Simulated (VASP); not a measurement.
# CrSi7C8 in VASP: single point with PBEsol+U

Aim: the single point of CrSi7C8 with PBEsol+U.

Program: VASP 6.6.1. These are calculated values, not measurements. Logs are shortened: lines on timing, memory, paths and dates and some standing lists are left out, and cuts for length are marked.

## (1) The cell of the first run

The typed cell holds 16 atoms: a = 6.163 Å, b = 6.163 Å, c = 6.163 Å, α = 60.00°, β = 60.00°, γ = 60.00°.

## (2) Single point, PBEsol+U, collinear spin, ferromagnetic start

INCAR

```
PREC = Accurate ; ENCUT = 600
EDIFF = 1E-6 ; ISMEAR = 0
SIGMA = 0.05 ; LREAL = False
LASPH = True ; NELM = 200
ALGO = Normal ; ISIF = 2
LWAVE = False ; LCHARG = True
ISPIN = 2 ; MAGMOM = 2 0 0 0 0 0 0 0 0 0 0 0 0 0 0 0
LORBIT = 11 ; LMAXMIX = 4
LDAU = True ; LDAUTYPE = 2
LDAUL = 2 -1 -1 ; LDAUU = 3 0 0
LDAUJ = 0 0 0 ; LDAUPRINT = 1
GGA = PS ; LELF = True
LVHAR = True ; NBANDS = 54
GGA_COMPAT = False
```

KPOINTS

```
regular mesh
0
Gamma
  3 3 3
```

POSCAR

```
CrSi7C8
1.0
    0.0000000000      4.3580000000      4.3580000000
    4.3580000000      0.0000000000      4.3580000000
    4.3580000000      4.3580000000      0.0000000000
Cr Si C
1 7 8
Direct
    0.0010693015     -0.0006742411      0.0002142558
    0.0000991988     -0.0017094894      0.5010540360
    0.0000703224      0.5002195320     -0.0008163281
    0.0000770157      0.5001180629      0.5009905964
    0.5020134709     -0.0017415623     -0.0007965922
    0.5018904251     -0.0017251912      0.5010097704
    0.5018680079      0.5001061310     -0.0008007125
    0.5009908039      0.4991596680      0.5001092841
    0.1292971086      0.1275095172      0.1283534941
    0.1292573279      0.1274489871      0.6153096957
    0.1292545182      0.6143929057      0.1283840256
    0.1261132540      0.6241650409      0.6250607407
    0.6161959103      0.1274278498      0.1284238303
    0.6259751413      0.1242770651      0.6250836713
    0.6259417565      0.6241458150      0.1252689328
    0.6259527428      0.6241023372      0.6251209127
```

Potentials or basis: VASP PAW PBE potentials, release 64 (Cr_pv, Si, C).

The run is started by

```
$ cat potpaw_PBE.64/Cr_pv/POTCAR potpaw_PBE.64/Si/POTCAR potpaw_PBE.64/C/POTCAR > POTCAR
$ mpirun -np 1 vasp_std > vasp.out
```

OUTCAR:

```text
PREC = Accurate
   ENCUT = 600
   EDIFF = 1E-6
   ISMEAR = 0
   LREAL = False
   LASPH = True
   NELM = 200
   ISIF = 2
   ISPIN = 2
   LORBIT = 11
   GGA = PS

 ion  position               nearest neighbor table
   1  0.001  0.999  0.000-   9 1.94  13 1.94  10 1.94  11 1.94   2 3.08   3 3.08   5 3.08   6 3.08
                             7 3.08   4 3.08   4 3.08   7 3.08   6 3.08   5 3.08   3 3.08   2 3.08
   2  0.000  0.998  0.501-  10 1.88   9 1.88  14 1.88  12 1.88   3 3.07   5 3.07   4 3.07   6 3.07
                             1 3.08   8 3.08   8 3.08   1 3.08   6 3.09   4 3.09   5 3.09   3 3.09
   3  0.000  0.500  0.999-  11 1.88   9 1.88  12 1.88  15 1.88   5 3.07   2 3.07   4 3.07   7 3.07
                             1 3.08   8 3.08   8 3.08   1 3.08   7 3.09   4 3.09   2 3.09   5 3.09
   4  0.000  0.500  0.501-  11 1.88  10 1.88  16 1.88  12 1.88   6 3.07   7 3.07   2 3.07   3 3.07
                             1 3.08   8 3.08   8 3.08   1 3.08   3 3.09   2 3.09   7 3.09   6 3.09
   5  0.502  0.998  0.999-  13 1.88   9 1.88  15 1.88  14 1.88   3 3.07   2 3.07   7 3.07   6 3.07
                             1 3.08   8 3.08   8 3.08   1 3.08   6 3.09   7 3.09   2 3.09   3 3.09
   6  0.502  0.998  0.501-  13 1.88  10 1.88  14 1.88  16 1.88   4 3.07   7 3.07   2 3.07   5 3.07
                             8 3.08   1 3.08   1 3.08   8 3.08   5 3.09   2 3.09   7 3.09   4 3.09
   7  0.502  0.500  0.999-  11 1.88  13 1.88  16 1.88  15 1.88   6 3.07   4 3.07   5 3.07   3 3.07
                             1 3.08   8 3.08   8 3.08   1 3.08   3 3.09   5 3.09   4 3.09   6 3.09
   8  0.501  0.499  0.500-  15 1.89  12 1.89  14 1.89  16 1.89   6 3.08   2 3.08   4 3.08   3 3.08
                             5 3.08   7 3.08   7 3.08   5 3.08   3 3.08   4 3.08   2 3.08   6 3.08
   9  0.129  0.128  0.128-   2 1.88   3 1.88   5 1.88   1 1.94
  10  0.129  0.127  0.615-   2 1.88   6 1.88   4 1.88   1 1.94
  11  0.129  0.614  0.128-   3 1.88   4 1.88   7 1.88   1 1.94
  12  0.126  0.624  0.625-   3 1.88   2 1.88   4 1.88   8 1.89
  13  0.616  0.127  0.128-   5 1.88   6 1.88   7 1.88   1 1.94
  14  0.626  0.124  0.625-   5 1.88   2 1.88   6 1.88   8 1.89
  15  0.626  0.624  0.125-   5 1.88   3 1.88   7 1.88   8 1.89
  16  0.626  0.624  0.625-   7 1.88   4 1.88   6 1.88   8 1.89

  LATTYP: Found a face centered cubic cell.
 ALAT       =     8.7160000000

  Lattice vectors:

 A1 = (   0.0000000000,   4.3580000000,   4.3580000000)
 A2 = (   4.3580000000,   0.0000000000,   4.3580000000)
 A3 = (   4.3580000000,   4.3580000000,   0.0000000000)

Analysis of symmetry for initial positions (statically):
=====================================================================
 Subroutine PRICEL returns:
 Original cell was already a primitive cell.

 Routine SETGRP: Setting up the symmetry group for a
 face centered cubic supercell.

 Subroutine GETGRP returns: Found  1 space group operations
 (whereof  1 operations were pure point group operations)
 out of a pool of 48 trial point group operations.

The static configuration has the point symmetry C_1 .

Analysis of symmetry for dynamics (positions and initial velocities):
=====================================================================
 Subroutine PRICEL returns:
 Original cell was already a primitive cell.

 Routine SETGRP: Setting up the symmetry group for a
 face centered cubic supercell.

 Subroutine GETGRP returns: Found  1 space group operations
 (whereof  1 operations were pure point group operations)
 out of a pool of 48 trial point group operations.

The dynamic configuration has the point symmetry C_1 .

Analysis of structural, dynamic, and magnetic symmetry:
=====================================================================
 Subroutine PRICEL returns:
 Original cell was already a primitive cell.

 Routine SETGRP: Setting up the symmetry group for a
 face centered cubic supercell.

 Subroutine GETGRP returns: Found  1 space group operations
 (whereof  1 operations were pure point group operations)
 out of a pool of 48 trial point group operations.

The overall configuration has the point symmetry C_1 .

 Subroutine INISYM returns: Found  1 space group operations
 (whereof  1 operations are pure point group operations),
[... 153 lines left out ...]
 NGX is ok and might be reduce to    50

atom =   1  type =  1  l = 2

 onsite density matrix

spin component  1

  0.4847  0.0001  0.0006  0.0001  0.0000
  0.0001  0.4847 -0.0004  0.0001  0.0005
  0.0006 -0.0004  0.9074 -0.0003 -0.0000
  0.0001  0.0001 -0.0003  0.4847 -0.0004
  0.0000  0.0005 -0.0000 -0.0004  0.9074

spin component  2

  0.3147  0.0001 -0.0003  0.0002 -0.0000
  0.0001  0.3148  0.0002  0.0002 -0.0003
 -0.0003  0.0002  0.0642  0.0002 -0.0000
  0.0002  0.0002  0.0002  0.3148  0.0002
 -0.0000 -0.0003 -0.0000  0.0002  0.0641

 occupancies and eigenvectors

  o =  0.0641  v =  0.0000  0.0000  0.0000  0.0000  0.0000  0.0007  0.0007  0.4537 -0.0011  0.8912      0.0000  0.0000  0.0000  0.0000  0.0000  0.0000  0.0000  0.0000  0.0000  0.0000
  o =  0.0642  v =  0.0000  0.0000  0.0000  0.0000  0.0000 -0.0012  0.0014 -0.8912  0.0002  0.4537      0.0000  0.0000  0.0000  0.0000  0.0000  0.0000  0.0000  0.0000  0.0000  0.0000
  o =  0.3146  v =  0.0000  0.0000  0.0000  0.0000  0.0000 -0.6810 -0.1758  0.0012  0.7109  0.0009      0.0000  0.0000  0.0000  0.0000  0.0000  0.0000  0.0000  0.0000  0.0000  0.0000
  o =  0.3146  v =  0.0000  0.0000  0.0000  0.0000  0.0000  0.5004 -0.8205 -0.0013  0.2764  0.0013      0.0000  0.0000  0.0000  0.0000  0.0000  0.0000  0.0000  0.0000  0.0000  0.0000
  o =  0.3151  v =  0.0000  0.0000  0.0000  0.0000  0.0000 -0.5347 -0.5439 -0.0002 -0.6467  0.0001      0.0000  0.0000  0.0000  0.0000  0.0000  0.0000  0.0000  0.0000  0.0000  0.0000
  o =  0.4846  v =  0.3182  0.5542 -0.0004 -0.7692 -0.0013  0.0000  0.0000  0.0000  0.0000  0.0000      0.0000  0.0000  0.0000  0.0000  0.0000  0.0000  0.0000  0.0000  0.0000  0.0000
  o =  0.4846  v =  0.7574 -0.6365 -0.0017 -0.1453  0.0006  0.0000  0.0000  0.0000  0.0000  0.0000      0.0000  0.0000  0.0000  0.0000  0.0000  0.0000  0.0000  0.0000  0.0000  0.0000
  o =  0.4850  v = -0.5702 -0.5364 -0.0002 -0.6223  0.0001  0.0000  0.0000  0.0000  0.0000  0.0000      0.0000  0.0000  0.0000  0.0000  0.0000  0.0000  0.0000  0.0000  0.0000  0.0000
  o =  0.9074  v = -0.0001 -0.0011 -0.0297  0.0009 -0.9996  0.0000  0.0000  0.0000  0.0000  0.0000      0.0000  0.0000  0.0000  0.0000  0.0000  0.0000  0.0000  0.0000  0.0000  0.0000
  o =  0.9074  v =  0.0014 -0.0010  0.9996 -0.0006 -0.0297  0.0000  0.0000  0.0000  0.0000  0.0000      0.0000  0.0000  0.0000  0.0000  0.0000  0.0000  0.0000  0.0000  0.0000  0.0000

 number of electron      72.0000001 magnetization       2.0004530

 Free energy of the ion-electron system (eV)
  ---------------------------------------------------
  ext. energy  EPLUGINS =         0.00000000
  ---------------------------------------------------
  free energy    TOTEN  =      -126.31456197 eV

  energy without entropy =     -126.31456197  energy(sigma->0) =     -126.31456197

 E-fermi :   8.4441     XC(G=0): -11.6156

 val. band max:        8.1500198550   @ k =   0.3333   0.0000   0.3333
 cond. band min:       9.3365639678   @ k =   0.0000   0.0000   0.0000
 fundamental gap:      1.1865441128
 Fermi energy:         8.4440833068

 spin component 1

 k-point     1 :       0.0000    0.0000    0.0000
  band No.  band energies     occupation
      1     -35.0487      1.00000
      2     -35.0483      1.00000
      3     -35.0483      1.00000
      4      -7.2520      1.00000
      5      -3.8215      1.00000
      6      -3.8212      1.00000
[... 703 lines left out ...]
     47      14.1142      0.00000
     48      14.7181      0.00000
 Fermi energy:         8.4440833068

 spin component 2

 k-point     1 :       0.0000    0.0000    0.0000
  band No.  band energies     occupation
      1     -32.8449      1.00000
      2     -32.8415      1.00000
      3     -32.8411      1.00000
      4      -7.2561      1.00000
      5      -3.8295      1.00000
      6      -3.8292      1.00000
[... 703 lines left out ...]
     47      14.2974      0.00000
     48      15.4918      0.00000
 [bands above 48 left out]

------------------------ aborting loop because EDIFF is reached ----------------------------------------

  FORCE on cell =-STRESS in cart. coord.  units (eV):
  Direction    XX          YY          ZZ          XY          YZ          ZX
  --------------------------------------------------------------------------------------
  -------------------------------------------------------------------------------------
  Total        4.0811087      4.0800986      4.0811548      0.0155676      0.0108575      0.0025752
  in kB       39.4999975     39.4902214     39.5004438      0.1506750      0.1050866      0.0249244
  external PRESSURE =      39.4968875 kB  Pullay stress =       0.0000000 kB

 VOLUME and BASIS-vectors are now :
 -----------------------------------------------------------------------------
  energy-cutoff  :      600.00
  volume of cell :      165.54
      direct lattice vectors                 reciprocal lattice vectors
     0.000000000  4.358000000  4.358000000    -0.114731528  0.114731528  0.114731528
     4.358000000  0.000000000  4.358000000     0.114731528 -0.114731528  0.114731528
     4.358000000  4.358000000  0.000000000     0.114731528  0.114731528 -0.114731528

 POSITION                                       TOTAL-FORCE (eV/Angst)
 -----------------------------------------------------------------------------------
      4.35600      0.00559      4.35972        -0.016629     -0.012227     -0.012789
      6.53414      2.18403      4.35098        -0.003519     -0.003393     -0.010427
      6.53440      4.35475      2.18026        -0.006242     -0.009304     -0.006071
      4.36283      2.18365      2.17985         0.011836      0.003903     -0.002870
      8.70494      6.54230      6.53818        -0.008414     -0.006482     -0.005355
      6.53388      4.37064      6.53772         0.001499      0.016264     -0.002946
[... 8 lines left out ...]
      3.26595      3.27378      5.44788        -0.008489     -0.007434      0.005580
      5.44411      5.45218      5.44774         0.003416     -0.001207      0.007410
 -----------------------------------------------------------------------------------
    total drift:                                0.000022     -0.000024      0.000040

  FREE ENERGIE OF THE ION-ELECTRON SYSTEM (eV)
  ---------------------------------------------------
  free  energy   TOTEN  =      -126.3145619677 eV

  energy  without entropy=     -126.3145619677  energy(sigma->0) =     -126.31456197

 total charge

# of ion       s       p       d       tot
------------------------------------------
    1        0.442   6.379   4.303  11.123
    2        0.709   0.980   0.000   1.689
    3        0.709   0.980   0.000   1.689
    4        0.709   0.980   0.000   1.689
    5        0.709   0.980   0.000   1.689
    6        0.709   0.980   0.000   1.689
[... 8 lines left out ...]
   15        0.832   1.704   0.000   2.536
   16        0.832   1.704   0.000   2.536
--------------------------------------------------
tot         12.130  26.744   4.303  43.177

 magnetization (x)

# of ion       s       p       d       tot
------------------------------------------
    1        0.013  -0.013   2.191   2.191
    2        0.006   0.009   0.000   0.015
    3        0.006   0.009   0.000   0.015
    4        0.006   0.009   0.000   0.015
    5        0.006   0.009   0.000   0.015
    6        0.006   0.009   0.000   0.015
[... 8 lines left out ...]
   15       -0.000  -0.001   0.000  -0.002
   16       -0.000  -0.001   0.000  -0.002
--------------------------------------------------
tot          0.017  -0.191   2.191   2.017
```

Wall time 15 min (1 thread of Oxide Virtual Turin-like, shared host); peak memory 0.54 GiB.

Results:

| Item | Value |
| --- | --- |
| Free energy | -126.3146 eV |
| Pressure | 3.9 GPa |
| Largest force | 0.063 eV/Å |
| Band gap on the k mesh | 1.19 eV (least direct gap 1.36 eV) |
| Net moment | 2.00 μB per cell |
| Site moments | Cr +2.19; Si +0.01, +0.00 (each value once); C -0.06, -0.00 (each value once) μB |
| Valence electrons inside the program's atomic spheres | Cr 11.12; Si 1.69, 1.68 (each value once); C 2.52, 2.54 (each value once) |

Forces in eV/Å, atoms in the order of the input:
```
Cr  -0.017 -0.012 -0.013
Si  -0.004 -0.003 -0.010
Si  -0.006 -0.009 -0.006
Si   0.012  0.004 -0.003
Si  -0.008 -0.006 -0.005
Si   0.001  0.016 -0.003
Si   0.001  0.006  0.011
Si   0.004  0.004  0.001
C    0.036  0.037  0.036
C   -0.020 -0.022  0.028
C   -0.020  0.025 -0.020
C    0.004 -0.006 -0.005
C    0.027 -0.026 -0.019
C   -0.005  0.003 -0.005
C   -0.008 -0.007  0.006
C    0.003 -0.001  0.007
```

Levels at points of the mesh, in eV from the valence-band top:
Spin up:
| k point | band 35 | band 36 | band 37 | band 38 | band 39 | band 40 |
| --- | --- | --- | --- | --- | --- | --- |
| (0.00, 0.00, 0.00) | -0.56 | -0.51 | -0.51 | 1.19 | 1.19 | 1.19 |
Spin down:
```csv
k point,band 32,band 33,band 34,band 35,band 36,band 37,band 38,band 39
"(0.00, 0.00, 0.00)",-1.30,-0.53,-0.53,-0.53,1.23,1.23,1.23,2.60
```

Eigenvalues of the final occupation matrices:
| site | spin | trace | eigenvalues |
| --- | --- | --- | --- |
| site 1 d | 1 | 3.27 | 0.48 0.48 0.48 0.91 0.91 |
| site 1 d | 2 | 1.07 | 0.06 0.06 0.31 0.31 0.32 |

Caveat: the cell stands under pressure; the PAW data sets were made with another functional, which shifts forces and pressure a little; the U is typed as a test and isn't derived for this compound.
